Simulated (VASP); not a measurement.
# GaN in VASP: single point with PBE+D4

Aim: the single point of GaN with PBE+D4.

All numbers are computed with VASP 6.6.1; they aren't measurements. Logs are shortened: lines on timing, memory, paths and dates and some standing lists are left out, and cuts for length are marked.

## 1. The cell of the first run

The cell holds a slab with vacuum, 2 atoms: a = 3.232 Å, b = 3.232 Å, c = 22.780 Å, α = 90.00°, β = 90.00°, γ = 120.00°.

## 2. Single point, PBE+D4

INCAR

```
PREC = Accurate
ENCUT = 520
EDIFF = 1E-6
ISMEAR = 0
SIGMA = 0.04
LREAL = False
LASPH = True
NELM = 120
ALGO = Normal
ISIF = 2
LWAVE = False
LCHARG = False
LDIPOL = True
IDIPOL = 3
DIPOL = 0.5 0.5 0.331
GGA = PE
IVDW = 13
NBANDS = 16
GGA_COMPAT = False
NELMDL = -8
```

KPOINTS

```
regular mesh
0
Gamma
  12 12 1
```

POSCAR

```
GaN
1.0
    3.2317356465      0.0000000000      0.0000000000
   -1.6158678232      2.7987651682      0.0000000000
    0.0000000000      0.0000000000     22.7800000000
Ga N
1 1
Direct
    0.3333333333      0.6666666667      0.3310239558
    0.6666666667      0.3333333333      0.3309045700
```

Potentials or basis: VASP PAW PBE potentials, release 64 (Ga_d, N).

On the command line:

```bash
> cat potpaw_PBE.64/Ga_d/POTCAR potpaw_PBE.64/N/POTCAR > POTCAR
> mpirun -np 1 vasp_std > vasp.out
```

OUTCAR:

```text
PREC = Accurate
   ENCUT = 520
   EDIFF = 1E-6
   ISMEAR = 0
   LREAL = False
   LASPH = True
   NELM = 120
   ISIF = 2
   GGA = PE
   IVDW = 13
   NELMDL = -8

 ion  position               nearest neighbor table
   1  0.333  0.667  0.331-   2 1.87   2 1.87   2 1.87
   2  0.667  0.333  0.331-   1 1.87   1 1.87   1 1.87

  LATTYP: Found a hexagonal cell.
 ALAT       =     3.2317356465
 C/A-ratio  =     7.0488438696

  Lattice vectors:

 A1 = (   3.2317356465,   0.0000000000,   0.0000000000)
 A2 = (  -1.6158678232,   2.7987651682,   0.0000000000)
 A3 = (   0.0000000000,   0.0000000000,  22.7800000000)

Analysis of symmetry for initial positions (statically):
=====================================================================
 Subroutine PRICEL returns:
 Original cell was already a primitive cell.

 Routine SETGRP: Setting up the symmetry group for a
 hexagonal supercell.

 Subroutine GETGRP returns: Found  6 space group operations
 (whereof  6 operations were pure point group operations)
 out of a pool of 24 trial point group operations.

The static configuration has the point symmetry C_3v.

Analysis of symmetry for dynamics (positions and initial velocities):
=====================================================================
 Subroutine PRICEL returns:
 Original cell was already a primitive cell.

 Routine SETGRP: Setting up the symmetry group for a
 hexagonal supercell.

 Subroutine GETGRP returns: Found  6 space group operations
 (whereof  6 operations were pure point group operations)
 out of a pool of 24 trial point group operations.

The dynamic configuration has the point symmetry C_3v.

 Subroutine INISYM returns: Found  6 space group operations
 (whereof  6 operations are pure point group operations),
 and found     1 'primitive' translations

----------------------------------------------------------------------------------------

                                     Primitive cell

  volume of cell :     206.0421

  direct lattice vectors                    reciprocal lattice vectors
     3.231735646  0.000000000  0.000000000     0.309431250  0.178650215  0.000000000
    -1.615867823  2.798765168  0.000000000     0.000000000  0.357300431  0.000000000
     0.000000000  0.000000000 22.780000000     0.000000000  0.000000000  0.043898156

  length of vectors
     3.231735646  3.231735646 22.780000000     0.357300431  0.357300431  0.043898156

  position of ions in fractional coordinates (direct lattice)
     0.333333333  0.666666667  0.331023956
     0.666666667  0.333333333  0.330904570

  ion indices of the primitive-cell ions
   primitive index   ion index
                 1           1
                 2           2

----------------------------------------------------------------------------------------

 KPOINTS: regular mesh

Automatic generation of k-mesh.
 Grid dimensions read from file:
 generate k-points for:   12   12    1

 Generating k-lattice:

  Cartesian coordinates                     Fractional coordinates (reciprocal lattice)
     0.025785937  0.014887518  0.000000000     0.083333333  0.000000000  0.000000000
     0.000000000  0.029775036  0.000000000     0.000000000  0.083333333  0.000000000
     0.000000000  0.000000000  0.043898156     0.000000000  0.000000000  1.000000000

  Length of vectors
     0.029775036  0.029775036  0.043898156

  Shift w.r.t. Gamma in fractional coordinates (k-lattice)
     0.000000000  0.000000000  0.000000000

 Subroutine IBZKPT returns following result:
 ===========================================

 Found     19 irreducible k-points:

 Following reciprocal coordinates:
            Coordinates               Weight
  0.000000  0.000000  0.000000      1.000000
  0.083333 -0.000000  0.000000      6.000000
  0.166667 -0.000000  0.000000      6.000000
  0.250000 -0.000000  0.000000      6.000000
  0.333333 -0.000000  0.000000      6.000000
  0.416667  0.000000  0.000000      6.000000
[... 11 lines left out ...]
  0.333333  0.250000  0.000000     12.000000
  0.333333  0.333333  0.000000      2.000000
   k-points           NKPTS =     19   k-points in BZ     NKDIM =     19   number of bands    NBANDS=     16
   number of dos      NEDOS =    301   number of ions     NIONS =      2
   total plane-waves  NPLWV = 103680
   dimension x,y,z NGX =    24 NGY =   24 NGZ =  180
   dimension x,y,z NGXF=    48 NGYF=   48 NGZF=  360
   ions per type =               1   1
   NGX,Y,Z   is equivalent  to a cutoff of  12.35, 12.35, 13.14 a.u.
   NGXF,Y,Z  is equivalent  to a cutoff of  24.69, 24.69, 26.27 a.u.
 SYSTEM =  unknown system
   PREC   = accura    normal or accurate (medium, high low for compatibility)
   ISTART =      0    job   : 0-new  1-cont  2-samecut
   ICHARG =      2    charge: 1-file 2-atom 10-const
   ISPIN  =      1    spin polarized calculation?
   LNONCOLLINEAR =      F non collinear calculations
   LSORBIT =      F    spin-orbit coupling
   LASPH  =      T    aspherical Exc in radial PAW
   ENCUT  =  520.0 eV  38.22 Ry    6.18 a.u.   6.01  6.01 42.36*2*pi/ulx,y,z
   NELM   =    120;   NELMIN=  2; NELMDL= -8     # of ELM steps
   EDIFF  = 0.1E-05   stopping-criterion for ELM
   LREAL  =      F    real-space projection
   EDIFFG = 0.1E-04   stopping-criterion for IOM
   NSW    =      0    number of steps for IOM
   IBRION =     -1    ionic relax: 0-MD 1-quasi-New 2-CG
   NFREE  =      0    steps in history (QN), initial steepest desc. (CG)
   ISIF   =      2    stress and relaxation
   ISYM   =      2    0-nonsym 1-usesym 2-fastsym
   POTIM  = 0.5000    time-step for ionic-motion
   TEBEG  =    0.0;   TEEND  =   0.0 temperature during run
   PSTRESS=    0.0 pullay stress
   NELECT =      18.0000    total number of electrons
   NUPDOWN=      -1.0000    fix difference up-down
   EMIN   =  10.00;   EMAX   =-10.00  energy-range for DOS
   EFERMI =   0.00;   METHOD = LEGACY
   ISMEAR =     0;   SIGMA  =   0.04  broadening in eV -4-tet -1-fermi 0-gaus
   EFERMI_NEDOS =   21; number of points for ismear=-14 and -15
   IALGO  =     38    algorithm
   IMIX   =      4    mixing-type and parameters
     AMIX     =   0.40;   BMIX     =  1.00
     AMIX_MAG =   1.60;   BMIX_MAG =  1.00
  volume/ion in A,a.u.               =     103.02       695.22
  Fermi-wavevector in a.u.,A,eV,Ry     =   0.726408  1.372711  7.179357  0.527668
  Thomas-Fermi vector in A             =   1.817373
   LORBIT       =      0    0 simple, 1 ext, 2 COOP (PROOUT), +10 PAW based schemes
   GGA     = PE    functional components
   LHFCALC =     F    Hartree Fock is set to
   AEXX    =    0.0000 exact exchange contribution
   IVDW    =    13    specifies the selected vdW correction
   LEPSILON=     F    determine dielectric tensor
   LRPA    =     F    only Hartree local field effects (RPA)
 non-spin polarized calculation
 Gauss-broadening in eV      SIGMA  =   0.04
  energy-cutoff  :      520.00
  volume of cell :      206.04
 maximum number of plane-waves:      5634
   NGX = 13   NGY = 13   NGZ = 85

 number of electron      17.9999995 magnetization

 dipolmoment           0.000000      0.000000     -0.000789 electrons x Angstroem

 Free energy of the ion-electron system (eV)
  ---------------------------------------------------
  ext. energy  EPLUGINS =         0.00000000
  ---------------------------------------------------
  free energy    TOTEN  =       -11.45026558 eV

  energy without entropy =      -11.45026558  energy(sigma->0) =      -11.45026558

 E-fermi :  -3.9941     XC(G=0):  -1.9193

 val. band max:       -4.1624777039   @ k =   0.3333   0.3333   0.0000
 cond. band min:      -2.1177640244   @ k =   0.0000   0.0000   0.0000
 fundamental gap:      2.0447136795
 Fermi energy:        -3.9941223463

 k-point     1 :       0.0000    0.0000    0.0000
  band No.  band energies     occupation
      1     -19.3568      2.00000
      2     -17.5499      2.00000
      3     -17.5499      2.00000
      4     -17.3366      2.00000
      5     -17.3366      2.00000
      6     -16.6518      2.00000
[... 8 lines left out ...]
     15       2.6345      0.00000
     16       2.9661      0.00000

 k-point     2 :       0.0833   -0.0000    0.0000
  band No.  band energies     occupation
      1     -19.3067      2.00000
      2     -17.5544      2.00000
      3     -17.5315      2.00000
      4     -17.3445      2.00000
      5     -17.3378      2.00000
      6     -16.6129      2.00000
[... 8 lines left out ...]
     15       2.7830      0.00000
     16       3.0392      0.00000

 k-point     3 :       0.1667   -0.0000    0.0000
  band No.  band energies     occupation
      1     -19.1743      2.00000
      2     -17.5608      2.00000
      3     -17.4806      2.00000
      4     -17.3658      2.00000
      5     -17.3410      2.00000
      6     -16.4915      2.00000
[... 8 lines left out ...]
     15       3.2050      0.00000
     16       3.2478      0.00000

 k-point     4 :       0.2500   -0.0000    0.0000
  band No.  band energies     occupation
      1     -19.0088      2.00000
      2     -17.5546      2.00000
      3     -17.4093      2.00000
      4     -17.3942      2.00000
      5     -17.3453      2.00000
      6     -16.2741      2.00000
[... 8 lines left out ...]
     15       3.6227      0.00000
     16       3.7651      0.00000
[... 229 lines left out ...]
 k-point    17 :       0.2500    0.2500    0.0000
  band No.  band energies     occupation
      1     -18.7339      2.00000
      2     -17.5499      2.00000
      3     -17.4316      2.00000
      4     -17.3713      2.00000
      5     -17.2806      2.00000
      6     -15.4676      2.00000
[... 8 lines left out ...]
     15       5.2757      0.00000
     16       5.3995      0.00000

 k-point    18 :       0.3333    0.2500    0.0000
  band No.  band energies     occupation
      1     -18.6918      2.00000
      2     -17.5444      2.00000
      3     -17.4351      2.00000
      4     -17.3791      2.00000
      5     -17.2685      2.00000
      6     -15.2302      2.00000
[... 8 lines left out ...]
     15       6.1619      0.00000
     16       6.2827      0.00000

 k-point    19 :       0.3333    0.3333    0.0000
  band No.  band energies     occupation
      1     -18.6735      2.00000
      2     -17.5480      2.00000
      3     -17.4327      2.00000
      4     -17.3856      2.00000
      5     -17.2677      2.00000
      6     -15.1333      2.00000
[... 8 lines left out ...]
     15       6.8856      0.00000
     16       7.2472      0.00000

------------------------ aborting loop because EDIFF is reached ----------------------------------------

 vacuum level on the upper side and lower side of the slab       (xc-potential included)        -0.015        -0.001

  DFT-D4 for vdW energy calculation

  Edisp (eV):   -0.31158

  FORCE on cell =-STRESS in cart. coord.  units (eV):
  Direction    XX          YY          ZZ          XY          YZ          ZX
  --------------------------------------------------------------------------------------
  -------------------------------------------------------------------------------------
  Total      -1.07351    -1.07351    -0.01278    -0.00000     0.00000     0.00000
  in kB      -8.34759    -8.34759    -0.09940    -0.00000     0.00000     0.00000
  external pressure =       -5.60 kB  Pullay stress =        0.00 kB

 VOLUME and BASIS-vectors are now :
 -----------------------------------------------------------------------------
  energy-cutoff  :      520.00
  volume of cell :      206.04
      direct lattice vectors                 reciprocal lattice vectors
     3.231735646  0.000000000  0.000000000     0.309431250  0.178650215  0.000000000
    -1.615867823  2.798765168  0.000000000     0.000000000  0.357300431  0.000000000
     0.000000000  0.000000000 22.780000000     0.000000000  0.000000000  0.043898156

 POSITION                                       TOTAL-FORCE (eV/Angst)
 -----------------------------------------------------------------------------------
     -0.00000      1.86584      7.54073        -0.000000      0.000000     -0.010450
      1.61587      0.93292      7.53801         0.000000     -0.000000      0.010450
 -----------------------------------------------------------------------------------
    total drift:                                0.000006     -0.000004     -0.000885

  FREE ENERGIE OF THE ION-ELECTRON SYSTEM (eV)
  ---------------------------------------------------
  free  energy   TOTEN  =       -11.7618455307 eV

  energy  without entropy=      -11.7618455307  energy(sigma->0) =      -11.76184553

 vacuum level on the upper side and lower side of the slab         1.125         1.140
```

Wall time 2 min (1 thread of Intel Xeon 8481C, shared host); peak memory 0.31 GiB.

What came out:

* Free energy: -11.7618 eV
* Largest force: 0.010 eV/Å
* Band gap on the k mesh: 2.04 eV (least direct gap 2.40 eV)
* Dispersion energy per atom: -0.156 eV

Forces on the atoms (eV/Å):
```
Ga   0.000  0.000 -0.010
N    0.000  0.000  0.010
```
